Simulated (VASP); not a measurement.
# ZnCdSi2P4 (P1) in VASP: single point with PBEsol

Aim: the single point of ZnCdSi2P4 with PBEsol.

All numbers are computed with VASP 6.6.1; they aren't measurements. Logs are shortened: lines on timing, memory, paths and dates and some standing lists are left out, and cuts for length are marked.

## 1. The cell of the first run

The typed cell holds 16 atoms: a = 5.463 Å, b = 5.463 Å, c = 10.466 Å, α = 90.00°, β = 90.00°, γ = 90.00°.

## 2. Single point, PBEsol, collinear spin

The input, INCAR:

```
PREC = Accurate
ENCUT = 500
EDIFF = 1E-6
ISMEAR = -1
SIGMA = 0.05
LREAL = False
LASPH = True
NELM = 200
ALGO = Normal
ISIF = 2
LWAVE = False
LCHARG = False
ISPIN = 2
MAGMOM = 0.5 0.5 0.5 0.5 0.5 0.5 0.5 0.5 0.5 0.5 0.5 0.5 0.5 0.5 0.5 0.5
LORBIT = 11
GGA = PS
NBANDS = 70
GGA_COMPAT = False
```

The input, KPOINTS:

```
Automatic mesh
0
Gamma
  2 2 2
  0.5 0.5 0.5
```

The input, POSCAR:

```
ZnCdSi2P4
1.0
    5.4634310000     -0.0000280000     -0.0000100000
   -0.0000280000      5.4634310000     -0.0000100000
   -0.0000180000     -0.0000180000     10.4662520000
Zn Cd Si P
2 2 4 8
Direct
    0.0318850000      0.9959210000      0.9961590000
    0.4824760000      0.0011980000      0.7480960000
    0.0054790000      0.5188710000      0.2491680000
    0.5076310000      0.4938790000      0.4980720000
    0.0312880000      0.9991520000      0.5153200000
    0.5271510000      0.9920580000      0.2452900000
    0.5014990000      0.4997500000      0.0002620000
    0.0090780000      0.5059520000      0.7615290000
    0.2637260000      0.2414200000      0.1285360000
    0.2390700000      0.2817680000      0.6138950000
    0.7117300000      0.7219930000      0.1233160000
    0.7391280000      0.2192560000      0.3586420000
    0.2756660000      0.7515420000      0.3827450000
    0.2577730000      0.7239500000      0.8763170000
    0.7928410000      0.7579690000      0.6249280000
    0.7513860000      0.2703650000      0.8776940000
```

Potentials or basis: VASP PAW PBE potentials, release 64 (Zn, Cd, Si, P).

Started as:

```
> cat potpaw_PBE.64/Zn/POTCAR potpaw_PBE.64/Cd/POTCAR potpaw_PBE.64/Si/POTCAR potpaw_PBE.64/P/POTCAR > POTCAR
> mpirun -np 1 vasp_std > vasp.out
```

OUTCAR:

```text
PREC = Accurate
   ENCUT = 500
   EDIFF = 1E-6
   ISMEAR = -1
   LREAL = False
   LASPH = True
   NELM = 200
   ISIF = 2
   ISPIN = 2
   LORBIT = 11
   GGA = PS

 ion  position               nearest neighbor table
   1  0.032  0.996  0.996-  14 2.30   9 2.31  16 2.48  11 2.66
   2  0.482  0.001  0.748-  14 2.37  10 2.47  16 2.48  15 2.51
   3  0.005  0.519  0.249-  11 2.35  13 2.40   9 2.43  12 2.47   4 3.77
   4  0.508  0.494  0.498-  10 2.23  13 2.25  12 2.45  15 2.50   3 3.77
   5  0.031  0.999  0.515-  10 2.18  15 2.18  13 2.35  12 2.59
   6  0.527  0.992  0.245-  12 2.07  11 2.20   9 2.33  13 2.38
   7  0.501  0.500  0.000-  11 2.11  14 2.23  16 2.25   9 2.34
   8  0.009  0.506  0.762-  14 2.17  16 2.26  15 2.31  10 2.34
   9  0.264  0.241  0.129-   1 2.31   6 2.33   7 2.34   3 2.43
  10  0.239  0.282  0.614-   5 2.18   4 2.23   8 2.34   2 2.47
  11  0.712  0.722  0.123-   7 2.11   6 2.20   3 2.35   1 2.66
  12  0.739  0.219  0.359-   6 2.07   4 2.45   3 2.47   5 2.59
  13  0.276  0.752  0.383-   4 2.25   5 2.35   6 2.38   3 2.40
  14  0.258  0.724  0.876-   8 2.17   7 2.23   1 2.30   2 2.37
  15  0.793  0.758  0.625-   5 2.18   8 2.31   4 2.50   2 2.51
  16  0.751  0.270  0.878-   7 2.25   8 2.26   1 2.48   2 2.48

  LATTYP: Found a base centered orthorhombic cell.
 ALAT       =     7.7264186193
 B/A-ratio  =     1.0000102500
 C/A-ratio  =     1.3546058680

  Lattice vectors:

 A1 = (  -5.4634310000,   0.0000280000,   0.0000100000)
 A2 = (   0.0000280000,  -5.4634310000,   0.0000100000)
 A3 = (  -0.0000180000,  -0.0000180000,  10.4662520000)

Analysis of symmetry for initial positions (statically):
=====================================================================
 Subroutine PRICEL returns:
 Original cell was already a primitive cell.

 Routine SETGRP: Setting up the symmetry group for a
 base centered orthorhombic supercell.

 Subroutine GETGRP returns: Found  1 space group operations
 (whereof  1 operations were pure point group operations)
 out of a pool of  8 trial point group operations.

The static configuration has the point symmetry C_1 .

Analysis of symmetry for dynamics (positions and initial velocities):
=====================================================================
 Subroutine PRICEL returns:
 Original cell was already a primitive cell.

 Routine SETGRP: Setting up the symmetry group for a
 base centered orthorhombic supercell.

 Subroutine GETGRP returns: Found  1 space group operations
 (whereof  1 operations were pure point group operations)
 out of a pool of  8 trial point group operations.

The dynamic configuration has the point symmetry C_1 .

Analysis of structural, dynamic, and magnetic symmetry:
=====================================================================
 Subroutine PRICEL returns:
 Original cell was already a primitive cell.

 Routine SETGRP: Setting up the symmetry group for a
 base centered orthorhombic supercell.

 Subroutine GETGRP returns: Found  1 space group operations
 (whereof  1 operations were pure point group operations)
 out of a pool of  8 trial point group operations.

The overall configuration has the point symmetry C_1 .

 Subroutine INISYM returns: Found  1 space group operations
 (whereof  1 operations are pure point group operations),
 and found     1 'primitive' translations

----------------------------------------------------------------------------------------

                                     Primitive cell

  volume of cell :     312.4080

  direct lattice vectors                    reciprocal lattice vectors
     5.463431000 -0.000028000 -0.000010000     0.183035166  0.000000938  0.000000315
    -0.000028000  5.463431000 -0.000010000     0.000000938  0.183035166  0.000000315
    -0.000018000 -0.000018000 10.466252000     0.000000175  0.000000175  0.095545187

  length of vectors
     5.463431000  5.463431000 10.466252000     0.183035166  0.183035166  0.095545187

  position of ions in fractional coordinates (direct lattice)
     0.031885000  0.995921000  0.996159000
     0.482476000  0.001198000  0.748096000
     0.005479000  0.518871000  0.249168000
     0.507631000  0.493879000  0.498072000
     0.031288000  0.999152000  0.515320000
     0.527151000  0.992058000  0.245290000
[... 8 lines left out ...]
     0.792841000  0.757969000  0.624928000
     0.751386000  0.270365000  0.877694000

  ion indices of the primitive-cell ions
   primitive index   ion index
                 1           1
                 2           2
                 3           3
                 4           4
                 5           5
                 6           6
[... 8 lines left out ...]
                15          15
                16          16

----------------------------------------------------------------------------------------

 KPOINTS: Automatic mesh

Automatic generation of k-mesh.
 Grid dimensions read from file:
 generate k-points for:    2    2    2

 Generating k-lattice:

  Cartesian coordinates                     Fractional coordinates (reciprocal lattice)
     0.091517583  0.000000469  0.000000157     0.500000000  0.000000000  0.000000000
     0.000000469  0.091517583  0.000000157     0.000000000  0.500000000  0.000000000
     0.000000087  0.000000087  0.047772593     0.000000000  0.000000000  0.500000000

  Length of vectors
     0.091517583  0.091517583  0.047772593

  Shift w.r.t. Gamma in fractional coordinates (k-lattice)
     0.500000000  0.500000000  0.500000000

 Subroutine IBZKPT returns following result:
 ===========================================

 Found      4 irreducible k-points:

 Following reciprocal coordinates:
            Coordinates               Weight
  0.250000  0.250000  0.250000      2.000000
 -0.250000 -0.250000  0.250000      2.000000
 -0.250000  0.250000  0.250000      2.000000
  0.250000 -0.250000  0.250000      2.000000
   k-points           NKPTS =      4   k-points in BZ     NKDIM =      4   number of bands    NBANDS=     70
   number of dos      NEDOS =    301   number of ions     NIONS =     16
   total plane-waves  NPLWV = 128000
   dimension x,y,z NGX =    40 NGY =   40 NGZ =   80
   dimension x,y,z NGXF=    80 NGYF=   80 NGZF=  160
   ions per type =               2   2   4   8
   NGX,Y,Z   is equivalent  to a cutoff of  12.17, 12.17, 12.71 a.u.
   NGXF,Y,Z  is equivalent  to a cutoff of  24.34, 24.34, 25.41 a.u.
 SYSTEM =  unknown system
   PREC   = accura    normal or accurate (medium, high low for compatibility)
   ISTART =      0    job   : 0-new  1-cont  2-samecut
   ICHARG =      2    charge: 1-file 2-atom 10-const
   ISPIN  =      2    spin polarized calculation?
   LNONCOLLINEAR =      F non collinear calculations
   LSORBIT =      F    spin-orbit coupling
   LASPH  =      T    aspherical Exc in radial PAW
   ENCUT  =  500.0 eV  36.75 Ry    6.06 a.u.   9.96  9.96 19.08*2*pi/ulx,y,z
   NELM   =    200;   NELMIN=  2; NELMDL= -5     # of ELM steps
   EDIFF  = 0.1E-05   stopping-criterion for ELM
   LREAL  =      F    real-space projection
   EDIFFG = 0.1E-04   stopping-criterion for IOM
   NSW    =      0    number of steps for IOM
   IBRION =     -1    ionic relax: 0-MD 1-quasi-New 2-CG
   NFREE  =      0    steps in history (QN), initial steepest desc. (CG)
   ISIF   =      2    stress and relaxation
   ISYM   =      2    0-nonsym 1-usesym 2-fastsym
   POTIM  = 0.5000    time-step for ionic-motion
   TEBEG  =    0.0;   TEEND  =   0.0 temperature during run
   PSTRESS=    0.0 pullay stress
   NELECT =     104.0000    total number of electrons
   NUPDOWN=      -1.0000    fix difference up-down
   EMIN   =  10.00;   EMAX   =-10.00  energy-range for DOS
   EFERMI =   0.00;   METHOD = LEGACY
   ISMEAR =    -1;   SIGMA  =   0.05  broadening in eV -4-tet -1-fermi 0-gaus
   EFERMI_NEDOS =   21; number of points for ismear=-14 and -15
   IALGO  =     38    algorithm
   IMIX   =      4    mixing-type and parameters
     AMIX     =   0.40;   BMIX     =  1.00
     AMIX_MAG =   1.60;   BMIX_MAG =  1.00
  volume/ion in A,a.u.               =      19.53       131.76
  Fermi-wavevector in a.u.,A,eV,Ry     =   1.134606  2.144095 17.515212  1.287332
  Thomas-Fermi vector in A             =   2.271311
   LORBIT       =     11    0 simple, 1 ext, 2 COOP (PROOUT), +10 PAW based schemes
   GGA     = PS    functional components
   LHFCALC =     F    Hartree Fock is set to
   AEXX    =    0.0000 exact exchange contribution
   IVDW    =     0    specifies the selected vdW correction
   LEPSILON=     F    determine dielectric tensor
   LRPA    =     F    only Hartree local field effects (RPA)
 spin polarized calculation
  energy-cutoff  :      500.00
  volume of cell :      312.41
 maximum number of plane-waves:      7924
   NGX = 19   NGY = 19   NGZ = 39

 number of electron     104.0000035 magnetization      -0.0026654

 number of electron     104.0000035 magnetization       0.0000027

 Free energy of the ion-electron system (eV)
  ---------------------------------------------------
  ext. energy  EPLUGINS =         0.00000000
  ---------------------------------------------------
  free energy    TOTEN  =       -75.88976600 eV

  energy without entropy =      -75.88976599  energy(sigma->0) =      -75.88976599

 E-fermi :   5.3578     XC(G=0):  -9.9963

 val. band max:        4.4152831159   @ k =   0.2500  -0.2500   0.2500
 cond. band min:       6.2727588478   @ k =  -0.2500   0.2500   0.2500
 fundamental gap:      1.8574757319
 Fermi energy:         5.3577708031

 spin component 1

 k-point     1 :       0.2500    0.2500    0.2500
  band No.  band energies     occupation
      1      -8.1165      1.00000
      2      -7.7449      1.00000
      3      -7.0025      1.00000
      4      -6.6977      1.00000
      5      -6.3740      1.00000
      6      -6.1944      1.00000
[... 257 lines left out ...]
     63       8.5192      0.00000
     64       8.5957      0.00000
 Fermi energy:         5.3577708031

 spin component 2

 k-point     1 :       0.2500    0.2500    0.2500
  band No.  band energies     occupation
      1      -8.1166      1.00000
      2      -7.7449      1.00000
      3      -7.0025      1.00000
      4      -6.6977      1.00000
      5      -6.3740      1.00000
      6      -6.1944      1.00000
[... 257 lines left out ...]
     63       8.5192      0.00000
     64       8.5957      0.00000
 [bands above 64 left out]

------------------------ aborting loop because EDIFF is reached ----------------------------------------

  FORCE on cell =-STRESS in cart. coord.  units (eV):
  Direction    XX          YY          ZZ          XY          YZ          ZX
  --------------------------------------------------------------------------------------
  -------------------------------------------------------------------------------------
  Total        9.3768960      8.6281493      6.1962728      3.8478150      2.0672960      3.4039170
  in kB       48.0892017     44.2492712     31.7774467     19.7334332     10.6020812     17.4569126
  external PRESSURE =      41.3719732 kB  Pullay stress =       0.0000000 kB

 VOLUME and BASIS-vectors are now :
 -----------------------------------------------------------------------------
  energy-cutoff  :      500.00
  volume of cell :      312.41
      direct lattice vectors                 reciprocal lattice vectors
     5.463431000 -0.000028000 -0.000010000     0.183035166  0.000000938  0.000000315
    -0.000028000  5.463431000 -0.000010000     0.000000938  0.183035166  0.000000315
    -0.000018000 -0.000018000 10.466252000     0.000000175  0.000000175  0.095545187

 POSITION                                       TOTAL-FORCE (eV/Angst)
 -----------------------------------------------------------------------------------
      0.17416      5.44113     10.42604        -1.033536      0.015996      0.249963
      2.63596      0.00652      7.82976         0.569845      0.273711     -0.306500
      0.02992      2.83481      2.60785         0.207458     -0.443928      0.423665
      2.77338      2.69825      5.21294         3.031312      0.077714     -0.090536
      0.17090      5.45879      5.39346        -0.565585     -0.049179     -2.311910
      2.88002      5.42002      2.56725        -2.679057     -1.059274     -0.488500
[... 8 lines left out ...]
      4.33160      4.14108      6.54064        -0.389274     -0.062854      1.428047
      4.10512      1.47708      9.18616         0.149755     -0.616154     -0.173902
 -----------------------------------------------------------------------------------
    total drift:                               -0.000644      0.000049      0.001513

  FREE ENERGIE OF THE ION-ELECTRON SYSTEM (eV)
  ---------------------------------------------------
  free  energy   TOTEN  =       -75.8897660049 eV

  energy  without entropy=      -75.8897659851  energy(sigma->0) =      -75.88976599

 total charge

# of ion       s       p       d       tot
------------------------------------------
    1        0.578   0.498   9.749  10.825
    2        0.559   0.464   9.748  10.771
    3        0.530   0.519   9.497  10.546
    4        0.559   0.594   9.501  10.655
    5        0.743   0.844   0.000   1.587
    6        0.738   0.899   0.000   1.638
[... 8 lines left out ...]
   15        1.019   1.516   0.000   2.536
   16        1.021   1.496   0.000   2.517
--------------------------------------------------
tot         13.346  17.870  38.495  69.710

 magnetization (x)

# of ion       s       p       d       tot
------------------------------------------
    1        0.000   0.000   0.000   0.000
    2        0.000   0.000   0.000   0.000
    3        0.000   0.000  -0.000   0.000
    4        0.000   0.000  -0.000   0.000
    5        0.000   0.000   0.000   0.000
    6        0.000   0.000   0.000   0.000
[... 8 lines left out ...]
   15       -0.000  -0.000   0.000  -0.000
   16       -0.000  -0.000   0.000  -0.000
--------------------------------------------------
tot          0.000  -0.000  -0.000  -0.000
```

It took 3.5 min on 1 thread of AMD EPYC 7R13 (Zen 3), shared host; peak memory 0.47 GiB.

Results:

```yaml
Free_energy: -75.8898 eV
Pressure: 4.1 GPa
Largest_force: 4.207 eV/Å
Band_gap_on_the_k_mesh: 1.86 eV
Net_moment: 0.00 μB per cell
Valence_electrons_inside_the_program's_atomic_spheres: Zn 10.82, 10.77; Cd 10.55, 10.65; Si 1.59, 1.64, 1.61 (each value once); P 2.52, 2.57, 2.60, 2.55, 2.58, 2.54 (each value once)
```

Forces in eV/Å, atoms in the order of the input:
```
Zn  -1.034  0.016  0.250
Zn   0.570  0.274 -0.306
Cd   0.207 -0.444  0.424
Cd   3.031  0.078 -0.091
Si  -0.566 -0.049 -2.312
Si  -2.679 -1.059 -0.488
Si  -0.922 -1.622 -0.230
Si  -0.718 -0.458 -1.337
P    1.362 -0.482 -0.830
P   -1.770 -1.901  3.309
P    0.971  2.267 -0.590
P    2.530 -0.309  2.238
P   -1.188  3.723 -1.327
P    0.446  0.647  0.037
P   -0.389 -0.063  1.428
P    0.150 -0.616 -0.174
```

Stress tensor (GPa, compression positive):
```
4.81 1.97 1.75
1.97 4.42 1.06
1.75 1.06 3.18
```

Caveat: the k points lie up to 0.58 Å⁻¹ apart; the PAW data sets were made with another functional, which shifts forces and pressure a little; a shifted mesh leaves out Γ, where band edges can lie.
